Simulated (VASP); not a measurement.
Sc3Al: relaxation of cell and atoms with LDA

Crystal: Sc3Al.

```xyz
4
Lattice="4.4283 0.0000 0.0000 0.0000 4.4283 0.0000 0.0000 0.0000 4.4283" Properties=species:S:1:pos:R:3 pbc="T T T"
Sc    2.2141    0.0000    2.2141
Sc    0.0000    2.2141    2.2141
Sc    2.2141    2.2141    0.0000
Al    0.0000    0.0000    0.0000
```

```
Program                : VASP 6.6.1
Task                   : relaxation of cell and atoms
Functional             : LDA
Potentials or basis    : VASP PAW LDA potentials, release 64 (Sc_sv, Al)
Cutoff                 : 600 eV
k mesh                 : 10 × 10 × 10
Occupations            : gaussian, width 0.1 eV
Spin                   : no spin polarisation
Dipole correction      : no
Further INCAR settings : ALGO = Fast; EDIFF = 1e-07; IBRION = 2; EDIFFG = -0.005; NSW = 70; ISIF = 3
```

```yaml
Relaxed_volume: 20.12 Å³/atom
Relaxed_cell: a = 4.317 Å, b = 4.317 Å, c = 4.317 Å, α = 90.00°, β = 90.00°, γ = 90.00°
Space_group_after_relaxing_to_0.1_Å: Pm-3m (No. 221)
Energy_gained_by_relaxing: 25.2 meV/atom
Ionic_steps: 3
Pressure_after_relaxing: 0.0 GPa
Band_gap_on_the_k_mesh: zero (bands 18 and 19 overlap by 1.24 eV)
```

The path:
| step | energy change (eV) | largest force (eV/Å) | pressure (GPa) | volume (Å³) |
| --- | --- | --- | --- | --- |
| 1 | 0.0000 | 0.0000 | -4.79 | 86.84 |
| 2 | -0.0936 | 0.0000 | 1.48 | 78.94 |
| 3 | -0.1007 | 0.0000 | 0.01 | 80.48 |

Final structure:
```cif
data_structure
_symmetry_space_group_name_H-M 'P 1'
_symmetry_Int_Tables_number 1
_cell_length_a 4.3175
_cell_length_b 4.3175
_cell_length_c 4.3175
_cell_angle_alpha 90.000
_cell_angle_beta 90.000
_cell_angle_gamma 90.000
_cell_volume 80.48
loop_
_atom_site_label
_atom_site_type_symbol
_atom_site_fract_x
_atom_site_fract_y
_atom_site_fract_z
_atom_site_occupancy
Sc1 Sc 0.50000 0.00000 0.50000 1
Sc2 Sc 0.00000 0.50000 0.50000 1
Sc3 Sc 0.50000 0.50000 0.00000 1
Al1 Al 0.00000 0.00000 0.00000 1
```

Levels at points of the mesh, in eV from the Fermi level:
| k point | band 14 | band 15 | band 16 | band 17 | band 18 | band 19 | band 20 | band 21 | band 22 |
| --- | --- | --- | --- | --- | --- | --- | --- | --- | --- |
| (0.00, 0.00, 0.00) | -2.65 | -1.11 | -1.11 | -0.51 | -0.51 | -0.51 | 0.85 | 0.85 | 0.85 |
| (0.50, 0.00, 0.00) | -4.04 | -1.41 | -0.82 | -0.82 | 0.04 | 0.18 | 0.97 | 0.97 | 1.64 |
| (0.50, 0.50, 0.00) | -2.78 | -2.78 | -1.34 | -1.01 | 0.24 | 0.46 | 0.46 | 1.18 | 1.19 |
| (0.50, 0.50, 0.50) | -1.52 | -1.52 | -1.52 | -0.99 | -0.99 | -0.99 | 0.77 | 1.46 | 1.46 |

It took 5.8 min on 1 thread of Intel Xeon 8481C, on a shared host, peak memory 0.26 GiB.
